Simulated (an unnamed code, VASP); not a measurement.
**One calculation of Na2N, two programs**

Contents of INCAR:

```
SYSTEM = Na2N
PREC = Accurate
ENCUT = 1330
EDIFF = 1E-7
ISMEAR = 0
SIGMA = 0.1
LREAL = .False.
LASPH = .True.
NELM = 120
ALGO = Normal
ISIF = 3
LWAVE = .False.
LCHARG = .False.
GGA = PE
IBRION = 2
NSW = 90
EDIFFG = -0.04
GGA_COMPAT = .False.
NELMIN = 4
```

Contents of KPOINTS:

```
Automatic mesh
0
Gamma
  6 6 4
  0 0 0
```

Contents of POSCAR:

```
Na2N
1.0
    3.3239531500      0.0000000000      0.0000000000
   -1.6619765700      2.8786278700      0.0000000000
    0.0000000000      0.0000000000      5.8549353300
Na N
2 1
Direct
    0.3333333300      0.6666666700      0.2473006500
    0.6666666700      0.3333333300      0.7526993500
    0.0000000000      0.0000000000      0.0000000000
```

Input for the unnamed code:

```yaml
crystal:
  lattice:
    - [3.32395315, 0.0, 0.0]
    - [-1.66197657, 2.87862787, 0.0]
    - [0.0, 0.0, 5.85493533]
  atoms:
    - { symbol: Na, position: [0.33333333, 0.66666667, 0.24730065] }
    - { symbol: Na, position: [0.66666667, 0.33333333, 0.75269935] }
    - { symbol: "N", position: [0.0, 0.0, 0.0] }
basis:
  ecutwfc: 420
kpoints:
  mp_grid: { grid: [6, 6, 4] }
hamiltonian:
  xc: pbe
scf:
  occupations: { method: gaussian, width: 0.1 }
  lower_state_search: "off"
output:
  forces: true
  stress: true
  eigenvalues: true
relax:
  adjacent_minimum: "off"
  f_tol: 0.04
  max_steps: 70
  cell: { stress_tol: 0.4 }
```

Change from the starting cell: species swapped into the HfTe2 type (P-3m1, No. 164).

Alike in both runs: task relaxation of cell and atoms; functional PBE; k mesh 6 × 6 × 4; occupations gaussian, width 0.1 eV; no spin polarisation.

|  | VASP | unnamed code |
| --- | --- | --- |
| version | VASP 6.6.1 | unnamed code |
| potentials or method | VASP PAW PBE potentials, release 64 (Na_sv, N_h) | scalar-relativistic, plane waves, PAW |
| plane-wave cutoff (eV) | 1330 | 420 |
| valence electrons in the cell | 23 | 23 |

VASP gave:

* gap on the k mesh at the Fermi level, each at its own relaxed structure (eV): none
* relaxed volume (Å³/atom): 20.44
* relaxed length of the cell vector where the two differ most in proportion (Å): 5.169

**Question.** Estimate the unnamed code's values.

**Answer.** gap on the k mesh at the Fermi level, each at its own relaxed structure (eV): none; relaxed volume (Å³/atom): 21.81; relaxed length of the cell vector where the two differ most in proportion (Å): 5.542.

A gap of «none» marks a metal or a gap that the smearing closes. One of these differences is far larger than is usual between the two programs; its cause wasn't traced.

The k mesh is coarse, so the values compare programs but aren't converged.

Time and hardware:

- unnamed code: 12 s of wall time on 1 thread of an Arm Neoverse V1, started by `dft run input.yaml --threads 1 --pin off --max-ram 2048MiB --backend cpu --events-out ev --progress --plain --runs-dir out`.

Each run was timed once on a host shared with other jobs, which can slow it. The unnamed code's time covers its whole relaxation, of 8 steps. The unnamed code was a development build.
